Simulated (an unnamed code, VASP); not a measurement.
## Ir2Ru3 in VASP and in the unnamed code

```
Ru Ir
1.0
     2.75730    0.00000    0.00000
    -1.37865    2.38789    0.00000
     0.00000    0.00000   21.43564
Ru Ir
6 4
Cartesian
  0.0000 1.5919 20.4074
  0.0000 1.5919 11.7460
  0.0000 1.5919 16.0767
  1.3787 0.7960 1.0282
  1.3787 0.7960 5.3589
  1.3787 0.7960 9.6896
  0.0000 1.5919 3.2127
  0.0000 1.5919 7.5052
  1.3787 0.7960 13.9305
  1.3787 0.7960 18.2230
```

Alike in both runs: functional PBE; k mesh 6 × 6 × 1; occupations gaussian, width 0.1 eV; no spin polarisation.

The unnamed code relaxed the structure, and its values are those at the end. VASP's run is a single point on that final structure, the one shown.

|  | VASP | unnamed code |
| --- | --- | --- |
| version | VASP 6.6.1 | unnamed code |
| potentials or method | VASP PAW PBE potentials, release 64 (Ru_pv, Ir) | scalar-relativistic, plane waves, PAW |
| plane-wave cutoff (eV) | 520 | 420 |
| valence electrons in the cell | 120 | 164 |

```csv
,VASP,unnamed code,unnamed code less VASP
gap on the k mesh at the Fermi level (eV),none,none,-
pressure (GPa),0.2,0.0,-0.14
rms of the force components (eV/Å),0.002,0.003,+0.0020
```

A gap of «none» marks a metal or a gap that the smearing closes. VASP's potentials hold 120 valence electrons a cell and the unnamed code's 164, so a difference there can come from the potentials and not from the codes.

The k mesh is coarse, so the values compare programs but aren't converged. Neither program's run includes spin-orbit coupling.

Cost of the runs:

|  | VASP | unnamed code |
| --- | --- | --- |
| wall time | not given | 34 s |
| run on | 1 core | 1 thread |
| processor | Intel Xeon Platinum 8488C (Sapphire Rapids) | Intel Xeon Platinum 8488C (Sapphire Rapids) |
| launch command | `mpirun -np 1 vasp_std > vasp.out` | `dft run input.yaml --threads 1 --pin off --max-ram 2560MiB --backend cpu --events-out ev --progress --plain --runs-dir out` |

Each run was timed once on a shared host, so it is rough. The unnamed code's time covers its whole relaxation, of 7 steps. The unnamed code was a development build.
